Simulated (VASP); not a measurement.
# Bi (P6_3/mmc) in VASP: notebook

The runs below take Bi through relaxation of shape and atoms at fixed volume, relaxation of cell and atoms, with PBEsol.

All numbers are computed with VASP 6.6.1; they aren't measurements. Logs are shortened: lines on timing, memory, paths and dates and some standing lists are left out, and cuts for length are marked.

### Step 1. The cell of the first run

Symmetry: P6_3/mmc, No. 194, hexagonal system. Conventional cell: a = 4.163 Å, b = 4.163 Å, c = 4.166 Å, α = 90.00°, β = 90.00°, γ = 120.00°. Bi (site symmetry -6m2) has 14 Bi at 3.18 to 4.17 Å within 4.2 Å.

This isn't the form of Bi at room conditions, which is rhombohedral.

### Step 2. Relaxation of shape and atoms at fixed volume, PBEsol (31.26 Å³/atom)

Contents of INCAR:

```
SYSTEM = Bi
  ALGO = Fast
  EDIFF = 1E-6
  EDIFFG = -0.01
  ENCUT = 600
  GGA = PS
  IBRION = 2
  ISIF = 4
  ISMEAR = 0
  LASPH = .True.
  LCHARG = .False.
  LREAL = .False.
  LWAVE = .False.
  NELM = 100
  NSW = 50
  PREC = Accurate
  SIGMA = 0.1
```

Contents of KPOINTS:

```
k-points
0
Gamma
  12 12 10
  0 0 0
```

Contents of POSCAR:

```
Bi
1.0
    4.1630903441      0.0000000000      0.0000000000
   -2.0815451720      3.6053419962      0.0000000000
    0.0000000000      0.0000000000      4.1655528694
Bi
2
Direct
    0.3333333333      0.6666666667      0.2500000000
    0.6666666667      0.3333333333      0.7500000000
```

Potentials or basis: VASP PAW PBE potentials, release 64 (Bi_d).

Started as:

```bash
$ cat potpaw_PBE.64/Bi_d/POTCAR > POTCAR
$ mpirun -np 1 vasp_std > vasp.out
```

OUTCAR:

```text
SYSTEM = Bi
   EDIFF = 1E-6
   EDIFFG = -0.01
   ENCUT = 600
   GGA = PS
   IBRION = 2
   ISIF = 4
   ISMEAR = 0
   LASPH = .True.
   LREAL = .False.
   NELM = 100
   NSW = 50
   PREC = Accurate

 ion  position               nearest neighbor table
   1  0.333  0.667  0.250-   2 3.18   2 3.18   2 3.18   2 3.18   2 3.18   2 3.18
   2  0.667  0.333  0.750-   1 3.18   1 3.18   1 3.18   1 3.18   1 3.18   1 3.18

  LATTYP: Found a hexagonal cell.
 ALAT       =     4.1630903441
 C/A-ratio  =     1.0005915138

  Lattice vectors:

 A1 = (   4.1630903441,   0.0000000000,   0.0000000000)
 A2 = (  -2.0815451720,   3.6053419962,   0.0000000000)
 A3 = (   0.0000000000,   0.0000000000,   4.1655528694)

Analysis of symmetry for initial positions (statically):
=====================================================================
 Subroutine PRICEL returns:
 Original cell was already a primitive cell.

 Routine SETGRP: Setting up the symmetry group for a
 hexagonal supercell.

 Subroutine GETGRP returns: Found 24 space group operations
 (whereof 12 operations were pure point group operations)
 out of a pool of 24 trial point group operations.

The static configuration has the point symmetry D_3d.
 The point group associated with its full space group is D_6h.

Analysis of symmetry for dynamics (positions and initial velocities):
=====================================================================
 Subroutine PRICEL returns:
 Original cell was already a primitive cell.

 Routine SETGRP: Setting up the symmetry group for a
 hexagonal supercell.

 Subroutine GETGRP returns: Found 24 space group operations
 (whereof 12 operations were pure point group operations)
 out of a pool of 24 trial point group operations.

The dynamic configuration has the point symmetry D_3d.
 The point group associated with its full space group is D_6h.

 Subroutine INISYM returns: Found 24 space group operations
 (whereof 12 operations are pure point group operations),
 and found     1 'primitive' translations

----------------------------------------------------------------------------------------

                                     Primitive cell

  volume of cell :      62.5223

  direct lattice vectors                    reciprocal lattice vectors
     4.163090344  0.000000000  0.000000000     0.240206173  0.138683099  0.000000000
    -2.081545172  3.605341996  0.000000000     0.000000000  0.277366197  0.000000000
     0.000000000  0.000000000  4.165552869     0.000000000  0.000000000  0.240064172

  length of vectors
     4.163090344  4.163090344  4.165552869     0.277366197  0.277366197  0.240064172

  position of ions in fractional coordinates (direct lattice)
     0.333333333  0.666666667  0.250000000
     0.666666667  0.333333333  0.750000000

  ion indices of the primitive-cell ions
   primitive index   ion index
                 1           1
                 2           2

----------------------------------------------------------------------------------------

 KPOINTS: k-points

Automatic generation of k-mesh.
 Grid dimensions read from file:
 generate k-points for:   12   12   10

 Generating k-lattice:

  Cartesian coordinates                     Fractional coordinates (reciprocal lattice)
     0.020017181  0.011556925  0.000000000     0.083333333  0.000000000  0.000000000
     0.000000000  0.023113850  0.000000000     0.000000000  0.083333333  0.000000000
     0.000000000  0.000000000  0.024006417     0.000000000  0.000000000  0.100000000

  Length of vectors
     0.023113850  0.023113850  0.024006417

  Shift w.r.t. Gamma in fractional coordinates (k-lattice)
     0.000000000  0.000000000  0.000000000

 Subroutine IBZKPT returns following result:
 ===========================================

 Found    114 irreducible k-points:

 Following reciprocal coordinates:
            Coordinates               Weight
  0.000000  0.000000  0.000000      1.000000
  0.083333  0.000000  0.000000      6.000000
  0.166667  0.000000  0.000000      6.000000
  0.250000 -0.000000  0.000000      6.000000
  0.333333  0.000000  0.000000      6.000000
  0.416667  0.000000  0.000000      6.000000
[... 16 lines left out ...]
  0.250000 -0.000000  0.100000     12.000000
  0.333333  0.000000  0.100000     12.000000
 [... further k-points ...]
   k-points           NKPTS =    114   k-points in BZ     NKDIM =    114   number of bands    NBANDS=     19
   number of dos      NEDOS =    301   number of ions     NIONS =      2
   total plane-waves  NPLWV =  46656
   dimension x,y,z NGX =    36 NGY =   36 NGZ =   36
   dimension x,y,z NGXF=    72 NGYF=   72 NGZF=   72
   ions per type =               2
   NGX,Y,Z   is equivalent  to a cutoff of  14.38, 14.38, 14.37 a.u.
   NGXF,Y,Z  is equivalent  to a cutoff of  28.75, 28.75, 28.73 a.u.
 SYSTEM =  Bi
   PREC   = accura    normal or accurate (medium, high low for compatibility)
   ISTART =      0    job   : 0-new  1-cont  2-samecut
   ICHARG =      2    charge: 1-file 2-atom 10-const
   ISPIN  =      1    spin polarized calculation?
   LNONCOLLINEAR =      F non collinear calculations
   LSORBIT =      F    spin-orbit coupling
   LASPH  =      T    aspherical Exc in radial PAW
   ENCUT  =  600.0 eV  44.10 Ry    6.64 a.u.   8.31  8.31  8.32*2*pi/ulx,y,z
   NELM   =    100;   NELMIN=  2; NELMDL= -5     # of ELM steps
   EDIFF  = 0.1E-05   stopping-criterion for ELM
   LREAL  =      F    real-space projection
   EDIFFG = -.1E-01   stopping-criterion for IOM
   NSW    =     50    number of steps for IOM
   IBRION =      2    ionic relax: 0-MD 1-quasi-New 2-CG
   NFREE  =      1    steps in history (QN), initial steepest desc. (CG)
   ISIF   =      4    stress and relaxation
   ISYM   =      2    0-nonsym 1-usesym 2-fastsym
   POTIM  = 0.5000    time-step for ionic-motion
   TEBEG  =    0.0;   TEEND  =   0.0 temperature during run
   PSTRESS=    0.0 pullay stress
   NELECT =      30.0000    total number of electrons
   NUPDOWN=      -1.0000    fix difference up-down
   EMIN   =  10.00;   EMAX   =-10.00  energy-range for DOS
   EFERMI =   0.00;   METHOD = LEGACY
   ISMEAR =     0;   SIGMA  =   0.10  broadening in eV -4-tet -1-fermi 0-gaus
   EFERMI_NEDOS =   21; number of points for ismear=-14 and -15
   IALGO  =     68    algorithm
   IMIX   =      4    mixing-type and parameters
     AMIX     =   0.40;   BMIX     =  1.00
     AMIX_MAG =   1.60;   BMIX_MAG =  1.00
  volume/ion in A,a.u.               =      31.26       210.96
  Fermi-wavevector in a.u.,A,eV,Ry     =   1.281652  2.421972 22.349378  1.642633
  Thomas-Fermi vector in A             =   2.414010
   LORBIT       =      0    0 simple, 1 ext, 2 COOP (PROOUT), +10 PAW based schemes
   GGA     = PS    functional components
   LHFCALC =     F    Hartree Fock is set to
   AEXX    =    0.0000 exact exchange contribution
   IVDW    =     0    specifies the selected vdW correction
   LEPSILON=     F    determine dielectric tensor
   LRPA    =     F    only Hartree local field effects (RPA)
 conjugate gradient relaxation of ions
 non-spin polarized calculation
 RMM-DIIS sequential band-by-band and
 Gauss-broadening in eV      SIGMA  =   0.10
  energy-cutoff  :      600.00
  volume of cell :       62.52
 maximum number of plane-waves:      2114
 NGX is ok and might be reduce to    36

--------------------------------------- Ionic step        1  -------------------------------------------

 number of electron      29.9999990 magnetization

 Free energy of the ion-electron system (eV)
  ---------------------------------------------------
  ext. energy  EPLUGINS =         0.00000000
  ---------------------------------------------------
  free energy    TOTEN  =        -8.37738140 eV

  energy without entropy =       -8.37182213  energy(sigma->0) =       -8.37460176

------------------------ aborting loop because EDIFF is reached ----------------------------------------

  FORCE on cell =-STRESS in cart. coord.  units (eV):
  Direction    XX          YY          ZZ          XY          YZ          ZX
  --------------------------------------------------------------------------------------
  -------------------------------------------------------------------------------------
  Total        1.2933651      1.2933651      1.6009540      0.0000000      0.0000000      0.0000000
  in kB       33.1433784     33.1433784     41.0255568      0.0000000      0.0000000      0.0000000
  external PRESSURE =      35.7707712 kB  Pullay stress =       0.0000000 kB
[... 57 lines left out ...]
  energy  without entropy=       -8.3727419972  energy(sigma->0) =       -8.37567620

--------------------------------------- Ionic step        3  -------------------------------------------

 number of electron      29.9999993 magnetization

 Free energy of the ion-electron system (eV)
  ---------------------------------------------------
  ext. energy  EPLUGINS =         0.00000000
  ---------------------------------------------------
  free energy    TOTEN  =        -8.37946548 eV

  energy without entropy =       -8.37361033  energy(sigma->0) =       -8.37653791

 E-fermi :   7.6144     XC(G=0): -10.3056

 val. band max:        7.6092345237   @ k =   0.2500   0.1667   0.1000
 cond. band min:       7.6245239866   @ k =   0.5000  -0.0000   0.5000
 fundamental gap:      0.0152894629
 Fermi energy:         7.6143806415

 k-point     1 :       0.0000    0.0000    0.0000
  band No.  band energies     occupation
      1     -15.3173      2.00000
      2     -15.3173      2.00000
      3     -15.2888      2.00000
      4     -15.1606      2.00000
      5     -15.1606      2.00000
      6     -15.1580      2.00000
[... 11 lines left out ...]
     18      11.2381      0.00000
     19      12.7453      0.00000
[... 489 lines left out ...]
      3     -15.2704      2.00000
      4     -15.1907      2.00000
      5     -15.1900      2.00000
      6     -15.1227      2.00000
[... 11 lines left out ...]
     18      11.8304      0.00000
     19      12.8069      0.00000

 [... further k-points ...]
[... 5 lines left out ...]
  --------------------------------------------------------------------------------------
  -------------------------------------------------------------------------------------
  Total        1.2729058      1.2729058      1.2959120      0.0000000      0.0000000      0.0000000
  in kB       32.6190931     32.6190931     33.2086438      0.0000000      0.0000000      0.0000000
  external PRESSURE =      32.8156100 kB  Pullay stress =       0.0000000 kB
[... 17 lines left out ...]
  FREE ENERGIE OF THE ION-ELECTRON SYSTEM (eV)
  ---------------------------------------------------
  free  energy   TOTEN  =        -8.3794654813 eV

  energy  without entropy=       -8.3736103314  energy(sigma->0) =       -8.37653791

 reached required accuracy - stopping structural energy minimisation
```

Wall time 10 min (1 thread of Intel Xeon 8259CL, shared host); peak memory 0.31 GiB.

What came out:

- Free energy: -8.3795 eV
- Energy gained by relaxing: 1.0 meV/atom
- Ionic steps: 3
- Pressure after relaxing: 3.3 GPa
- Band gap on the k mesh: zero (bands 15 and 16 overlap by 3.40 eV)

The path:
| step | energy change (eV) | largest force (eV/Å) | pressure (GPa) | volume (Å³) |
| --- | --- | --- | --- | --- |
| 1 | 0.0000 | 0.0000 | 3.58 | 62.52 |
| 2 | -0.0012 | 0.0000 | 3.46 | 62.52 |
| 3 | -0.0021 | 0.0000 | 3.28 | 62.52 |

Final structure:
```cif
data_structure
_symmetry_space_group_name_H-M 'P 1'
_symmetry_Int_Tables_number 1
_cell_length_a 4.1366
_cell_length_b 4.1366
_cell_length_c 4.2191
_cell_angle_alpha 90.000
_cell_angle_beta 90.000
_cell_angle_gamma 120.000
_cell_volume 62.52
loop_
_atom_site_label
_atom_site_type_symbol
_atom_site_fract_x
_atom_site_fract_y
_atom_site_fract_z
_atom_site_occupancy
Bi1 Bi 0.33333 0.66667 0.25000 1
Bi2 Bi 0.66667 0.33333 0.75000 1
```

Levels at points of the mesh, in eV from the Fermi level:
```tsv
k point	band 11	band 12	band 13	band 14	band 15	band 16	band 17	band 18	band 19
(0.00, 0.00, 0.00)	-13.79	-7.62	-3.06	-0.67	-0.67	2.55	2.55	3.62	5.13
(0.50, 0.00, 0.00)	-11.92	-10.24	-2.67	-2.53	-0.83	0.97	1.43	3.68	4.80
(0.00, 0.00, 0.50)	-11.69	-11.69	0.67	0.67	1.18	1.18	1.18	1.18	7.31
(0.50, 0.00, 0.50)	-10.51	-10.51	-4.84	-4.84	0.01	0.01	2.18	2.18	9.90
```

Caveat: the PAW data sets were made with another functional, which shifts forces and pressure a little; spin-orbit coupling is left out, which moves the levels of the heavy elements.

(Continued in part 2 of 2.)

The gap in the log of VASP goes by the Fermi energy; the results here count the filled bands.